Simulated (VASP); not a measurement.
Set up this calculation in VASP 6.6.1, as the native input.

| Item | Value |
| --- | --- |
| Task | single point |
| Functional | PBEsol |
| Potentials or basis | VASP PAW PBE potentials, release 64 (Ga_d, N) |
| Cutoff | 520 eV |
| k mesh | 12 × 12 × 1 |
| Occupations | gaussian, width 0.04 eV |
| Spin | no spin polarisation |
| Dipole correction | yes |
| Further INCAR settings | ALGO = Normal; EDIFF = 1e-06; NBANDS = 16; NELMDL = -8 |

The structure of GaN (r.bp) lies in POSCAR:

```
GaN
1.0
    3.1741876638      0.0000000000      0.0000000000
   -1.5870938319      2.7489271532      0.0000000000
    0.0000000000      0.0000000000     21.3400000000
Ga N
1 1
Direct
    0.3333333333      0.6666666667      0.6474145236
    0.0000000000      0.0000000000      0.6479174825
```

These files were run (other wordings do the same):

INCAR

```
PREC = Accurate
ENCUT = 520
EDIFF = 1E-6
ISMEAR = 0
SIGMA = 0.04
LREAL = False
LASPH = True
NELM = 120
ALGO = Normal
ISIF = 2
LWAVE = False
LCHARG = False
LDIPOL = True
IDIPOL = 3
DIPOL = 0.5 0.5 0.648
GGA = PS
NBANDS = 16
GGA_COMPAT = False
NELMDL = -8
```

KPOINTS

```
regular mesh
0
Gamma
  12 12 1
```

Potentials or basis: VASP PAW PBE potentials, release 64 (Ga_d, N).

Command:

```console
$ cat potpaw_PBE.64/Ga_d/POTCAR potpaw_PBE.64/N/POTCAR > POTCAR
$ mpirun -np 1 vasp_std > vasp.out
```

Results of the run:

- Largest force: 0.041 eV/Å
- Band gap on the k mesh: 2.38 eV, indirect (least direct gap 2.62 eV)

Caveat: the PAW data sets were made with another functional, which shifts forces and pressure a little.

It took 62 s on 1 thread of Intel(R) Xeon(R) 6975P-C (Granite Rapids) (shared host), peak memory 0.29 GiB.
